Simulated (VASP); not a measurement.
# BAsH2 in VASP: notebook

The runs below take BAsH2 through single point, with PBE+D3(BJ).

All numbers are computed with VASP 6.6.1; they aren't measurements. Logs are shortened: lines on timing, memory, paths and dates and some standing lists are left out, and cuts for length are marked.

## 1. The cell of the first run

The cell holds a slab with vacuum, 4 atoms: a = 3.315 Å, b = 3.315 Å, c = 32.000 Å, α = 90.00°, β = 90.00°, γ = 120.00°.

## 2. Single point, PBE+D3(BJ)

Contents of INCAR:

```
SYSTEM = BAsH2
ALGO     = Normal         ! electronic algorithm
DIPOL    = 0.5 0.5 0.497
EDIFF    = 1E-6           ! SCF threshold, eV
ENCUT    = 420            ! plane-wave cutoff, eV
GGA      = PE             ! functional
GGA_COMPAT= .False.      
IDIPOL   = 3            
ISIF     = 2              ! what is computed and relaxed
ISMEAR   = 0              ! smearing method
IVDW     = 12             ! dispersion correction
LASPH    = .True.         ! aspherical terms in the spheres
LCHARG   = .False.        ! write CHGCAR
LDIPOL   = .True.       
LREAL    = .False.        ! projectors in reciprocal space
LWAVE    = .False.        ! write WAVECAR
NBANDS   = 13             ! bands
NELM     = 120            ! most SCF steps
NELMDL   = -8           
PREC     = Accurate       ! precision mode
SIGMA    = 0.1            ! smearing width, eV
```

Contents of KPOINTS:

```
k-points
0
Gamma
  6 6 1
  0 0 0
```

Contents of POSCAR:

```
BAsH2
1.0
    3.3149900000      0.0000000000      0.0000000000
   -1.6574950000      2.8708655533      0.0000000000
    0.0000000000      0.0000000000     32.0000000000
B As H
1 1 2
Direct
    0.3333333333      0.6666666667      0.5105729167
    0.6666666667      0.3333333333      0.4894270833
    0.3333333333      0.6666666667      0.5465104167
    0.6666666667      0.3333333333      0.4425520833
```

Potentials or basis: VASP PAW PBE potentials, release 64 (B, As, H).

Started as:

```sh
> cat potpaw_PBE.64/B/POTCAR potpaw_PBE.64/As/POTCAR potpaw_PBE.64/H/POTCAR > POTCAR
> mpirun -np 1 vasp_std > vasp.out
```

OUTCAR:

```text
SYSTEM = BAsH2
   EDIFF = 1E-6
   ENCUT = 420
   GGA = PE
   ISIF = 2
   ISMEAR = 0
   IVDW = 12
   LASPH = .True.
   LREAL = .False.
   NELM = 120
   NELMDL = -8
   PREC = Accurate
 IVDW          = 12

 ion  position               nearest neighbor table
   1  0.333  0.667  0.511-   3 1.15   2 2.03   2 2.03   2 2.03
   2  0.667  0.333  0.489-   4 1.50   1 2.03   1 2.03   1 2.03
   3  0.333  0.667  0.547-   1 1.15
   4  0.667  0.333  0.443-   2 1.50

  LATTYP: Found a hexagonal cell.
 ALAT       =     3.3149900000
 C/A-ratio  =     9.6531211256

  Lattice vectors:

 A1 = (   3.3149900000,   0.0000000000,   0.0000000000)
 A2 = (  -1.6574950000,   2.8708655533,   0.0000000000)
 A3 = (   0.0000000000,   0.0000000000,  32.0000000000)

Analysis of symmetry for initial positions (statically):
=====================================================================
 Subroutine PRICEL returns:
 Original cell was already a primitive cell.

 Routine SETGRP: Setting up the symmetry group for a
 hexagonal supercell.

 Subroutine GETGRP returns: Found  6 space group operations
 (whereof  6 operations were pure point group operations)
 out of a pool of 24 trial point group operations.

The static configuration has the point symmetry C_3v.

Analysis of symmetry for dynamics (positions and initial velocities):
=====================================================================
 Subroutine PRICEL returns:
 Original cell was already a primitive cell.

 Routine SETGRP: Setting up the symmetry group for a
 hexagonal supercell.

 Subroutine GETGRP returns: Found  6 space group operations
 (whereof  6 operations were pure point group operations)
 out of a pool of 24 trial point group operations.

The dynamic configuration has the point symmetry C_3v.

 Subroutine INISYM returns: Found  6 space group operations
 (whereof  6 operations are pure point group operations),
 and found     1 'primitive' translations

----------------------------------------------------------------------------------------

                                     Primitive cell

  volume of cell :     304.5405

  direct lattice vectors                    reciprocal lattice vectors
     3.314990000  0.000000000  0.000000000     0.301660035  0.174163503  0.000000000
    -1.657495000  2.870865553  0.000000000     0.000000000  0.348327005  0.000000000
     0.000000000  0.000000000 32.000000000     0.000000000  0.000000000  0.031250000

  length of vectors
     3.314990000  3.314990000 32.000000000     0.348327005  0.348327005  0.031250000

  position of ions in fractional coordinates (direct lattice)
     0.333333333  0.666666667  0.510572917
     0.666666667  0.333333333  0.489427083
     0.333333333  0.666666667  0.546510417
     0.666666667  0.333333333  0.442552083

  ion indices of the primitive-cell ions
   primitive index   ion index
                 1           1
                 2           2
                 3           3
                 4           4

----------------------------------------------------------------------------------------

 KPOINTS: k-points

Automatic generation of k-mesh.
 Grid dimensions read from file:
 generate k-points for:    6    6    1

 Generating k-lattice:

  Cartesian coordinates                     Fractional coordinates (reciprocal lattice)
     0.050276673  0.029027250  0.000000000     0.166666667  0.000000000  0.000000000
     0.000000000  0.058054501  0.000000000     0.000000000  0.166666667  0.000000000
     0.000000000  0.000000000  0.031250000     0.000000000  0.000000000  1.000000000

  Length of vectors
     0.058054501  0.058054501  0.031250000

  Shift w.r.t. Gamma in fractional coordinates (k-lattice)
     0.000000000  0.000000000  0.000000000

 Subroutine IBZKPT returns following result:
 ===========================================

 Found      7 irreducible k-points:

 Following reciprocal coordinates:
            Coordinates               Weight
  0.000000  0.000000  0.000000      1.000000
  0.166667  0.000000  0.000000      6.000000
  0.333333  0.000000  0.000000      6.000000
  0.500000  0.000000  0.000000      3.000000
  0.166667  0.166667  0.000000      6.000000
  0.333333  0.166667  0.000000     12.000000
  0.333333  0.333333  0.000000      2.000000
   k-points           NKPTS =      7   k-points in BZ     NKDIM =      7   number of bands    NBANDS=     13
   number of dos      NEDOS =    301   number of ions     NIONS =      4
   total plane-waves  NPLWV = 124416
   dimension x,y,z NGX =    24 NGY =   24 NGZ =  216
   dimension x,y,z NGXF=    48 NGYF=   48 NGZF=  432
   ions per type =               1   1   2
   NGX,Y,Z   is equivalent  to a cutoff of  12.04, 12.04, 11.22 a.u.
   NGXF,Y,Z  is equivalent  to a cutoff of  24.07, 24.07, 22.44 a.u.
 SYSTEM =  BAsH2
   PREC   = accura    normal or accurate (medium, high low for compatibility)
   ISTART =      0    job   : 0-new  1-cont  2-samecut
   ICHARG =      2    charge: 1-file 2-atom 10-const
   ISPIN  =      1    spin polarized calculation?
   LNONCOLLINEAR =      F non collinear calculations
   LSORBIT =      F    spin-orbit coupling
   LASPH  =      T    aspherical Exc in radial PAW
   ENCUT  =  420.0 eV  30.87 Ry    5.56 a.u.   5.54  5.54 53.47*2*pi/ulx,y,z
   NELM   =    120;   NELMIN=  2; NELMDL= -8     # of ELM steps
   EDIFF  = 0.1E-05   stopping-criterion for ELM
   LREAL  =      F    real-space projection
   EDIFFG = 0.1E-04   stopping-criterion for IOM
   NSW    =      0    number of steps for IOM
   IBRION =     -1    ionic relax: 0-MD 1-quasi-New 2-CG
   NFREE  =      0    steps in history (QN), initial steepest desc. (CG)
   ISIF   =      2    stress and relaxation
   ISYM   =      2    0-nonsym 1-usesym 2-fastsym
   POTIM  = 0.5000    time-step for ionic-motion
   TEBEG  =    0.0;   TEEND  =   0.0 temperature during run
   PSTRESS=    0.0 pullay stress
   NELECT =      10.0000    total number of electrons
   NUPDOWN=      -1.0000    fix difference up-down
   EMIN   =  10.00;   EMAX   =-10.00  energy-range for DOS
   EFERMI =   0.00;   METHOD = LEGACY
   ISMEAR =     0;   SIGMA  =   0.10  broadening in eV -4-tet -1-fermi 0-gaus
   EFERMI_NEDOS =   21; number of points for ismear=-14 and -15
   IALGO  =     38    algorithm
   IMIX   =      4    mixing-type and parameters
     AMIX     =   0.40;   BMIX     =  1.00
     AMIX_MAG =   1.60;   BMIX_MAG =  1.00
  volume/ion in A,a.u.               =      76.14       513.79
  Fermi-wavevector in a.u.,A,eV,Ry     =   0.524236  0.990662  3.739193  0.274823
  Thomas-Fermi vector in A             =   1.543893
   LORBIT       =      0    0 simple, 1 ext, 2 COOP (PROOUT), +10 PAW based schemes
   GGA     = PE    functional components
   LHFCALC =     F    Hartree Fock is set to
   AEXX    =    0.0000 exact exchange contribution
   IVDW    =    12    specifies the selected vdW correction
   LEPSILON=     F    determine dielectric tensor
   LRPA    =     F    only Hartree local field effects (RPA)
 non-spin polarized calculation
 Gauss-broadening in eV      SIGMA  =   0.10
  energy-cutoff  :      420.00
  volume of cell :      304.54
 maximum number of plane-waves:      6035
 NGX is ok and might be reduce to    24
   NGX = 11   NGY = 11   NGZ =107

 dipolmoment           0.000000      0.000000     -0.000002 electrons x Angstroem

 number of electron      10.0000000 magnetization

 dipolmoment           0.000000      0.000000      0.061193 electrons x Angstroem

 Free energy of the ion-electron system (eV)
  ---------------------------------------------------
  ext. energy  EPLUGINS =         0.00000000
  ---------------------------------------------------
  free energy    TOTEN  =       -18.11323541 eV

  energy without entropy =      -18.11323541  energy(sigma->0) =      -18.11323541

 E-fermi :  -3.0070     XC(G=0):  -1.6341

 val. band max:       -3.4472061409   @ k =   0.0000   0.0000   0.0000
 cond. band min:      -0.4296088816   @ k =   0.0000   0.0000   0.0000
 fundamental gap:      3.0175972593
 Fermi energy:        -3.0069629732

 k-point     1 :       0.0000    0.0000    0.0000
  band No.  band energies     occupation
      1     -17.3776      2.00000
      2     -11.0687      2.00000
      3      -6.7864      2.00000
      4      -3.4472      2.00000
      5      -3.4472      2.00000
      6      -0.4296      0.00000
      7       0.5006      0.00000
      8       0.7065      0.00000
      9       1.0713      0.00000
     10       1.1952      0.00000
     11       1.7369      0.00000
     12       1.8283      0.00000
     13       1.8973      0.00000

 k-point     2 :       0.1667    0.0000    0.0000
  band No.  band energies     occupation
      1     -16.9800      2.00000
      2     -10.8199      2.00000
      3      -6.7613      2.00000
      4      -5.7023      2.00000
      5      -4.2283      2.00000
      6      -0.1736      0.00000
      7       0.7385      0.00000
      8       1.0194      0.00000
      9       1.4588      0.00000
     10       1.6704      0.00000
     11       2.1754      0.00000
     12       2.3397      0.00000
     13       2.9229      0.00000
[... 49 lines left out ...]
 k-point     6 :       0.3333    0.1667    0.0000
  band No.  band energies     occupation
      1     -15.0430      2.00000
      2     -11.0597      2.00000
      3      -8.4780      2.00000
      4      -7.2830      2.00000
      5      -6.6627      2.00000
      6       0.5768      0.00000
      7       1.4927      0.00000
      8       2.5996      0.00000
      9       3.2110      0.00000
     10       3.8256      0.00000
     11       4.1356      0.00000
     12       4.5583      0.00000
     13       4.9257      0.00000

 k-point     7 :       0.3333    0.3333    0.0000
  band No.  band energies     occupation
      1     -14.4723      2.00000
      2     -11.2701      2.00000
      3      -8.5353      2.00000
      4      -8.0073      2.00000
      5      -7.0594      2.00000
      6       0.8445      0.00000
      7       1.3346      0.00000
      8       2.7655      0.00000
      9       5.0277      0.00000
     10       5.6233      0.00000
     11       5.8807      0.00000
     12       5.9304      0.00000
     13       6.3188      0.00000

------------------------ aborting loop because EDIFF is reached ----------------------------------------

 vacuum level on the upper side and lower side of the slab       (xc-potential included)         0.564        -0.578

 Edisp (eV)   -0.39305

 E8    (eV) :    -0.1500

  FORCE on cell =-STRESS in cart. coord.  units (eV):
  Direction    XX          YY          ZZ          XY          YZ          ZX
  --------------------------------------------------------------------------------------
  -------------------------------------------------------------------------------------
  Total       1.52789     1.52789     1.75449     0.00000     0.00000     0.00000
  in kB       8.03816     8.03816     9.23031     0.00000     0.00000     0.00000
  external pressure =        8.44 kB  Pullay stress =        0.00 kB

 VOLUME and BASIS-vectors are now :
 -----------------------------------------------------------------------------
  energy-cutoff  :      420.00
  volume of cell :      304.54
      direct lattice vectors                 reciprocal lattice vectors
     3.314990000  0.000000000  0.000000000     0.301660035  0.174163503  0.000000000
    -1.657495000  2.870865553  0.000000000     0.000000000  0.348327005  0.000000000
     0.000000000  0.000000000 32.000000000     0.000000000  0.000000000  0.031250000

 POSITION                                       TOTAL-FORCE (eV/Angst)
 -----------------------------------------------------------------------------------
     -0.00000      1.91391     16.33833         0.000000      0.000000     -1.912205
      1.65750      0.95696     15.66167         0.000000      0.000000      1.082165
     -0.00000      1.91391     17.48833        -0.000000     -0.000000      1.318299
      1.65750      0.95696     14.16167         0.000000      0.000000     -0.488260
 -----------------------------------------------------------------------------------
    total drift:                               -0.000000     -0.000000     -0.000081

  FREE ENERGIE OF THE ION-ELECTRON SYSTEM (eV)
  ---------------------------------------------------
  free  energy   TOTEN  =       -18.5062897082 eV

  energy  without entropy=      -18.5062897082  energy(sigma->0) =      -18.50628971

 vacuum level on the upper side and lower side of the slab         1.561         0.398
```

Run time: 44 s. Hardware: 1 thread of Intel Xeon 8481C, shared host; peak memory 0.35 GiB.

What came out:

- Free energy: -18.5063 eV
- Largest force: 1.912 eV/Å
- Band gap on the k mesh: 3.02 eV
- Dispersion energy per atom: -0.098 eV

Forces on the atoms (eV/Å):
```
B    0.000  0.000 -1.912
As   0.000  0.000  1.082
H    0.000  0.000  1.318
H    0.000  0.000 -0.488
```

Levels at points of the mesh, in eV from the valence-band top:
| k point | band 1 | band 2 | band 3 | band 4 | band 5 | band 6 | band 7 | band 8 | band 9 | band 10 |
| --- | --- | --- | --- | --- | --- | --- | --- | --- | --- | --- |
| (0.00, 0.00, 0.00) | -13.93 | -7.62 | -3.34 | 0.00 | 0.00 | 3.02 | 3.95 | 4.15 | 4.52 | 4.64 |
| (0.50, 0.00, 0.00) | -11.50 | -8.05 | -5.19 | -3.56 | -2.24 | 3.40 | 3.84 | 5.28 | 7.62 | 7.99 |

[end of part 1 of 2]
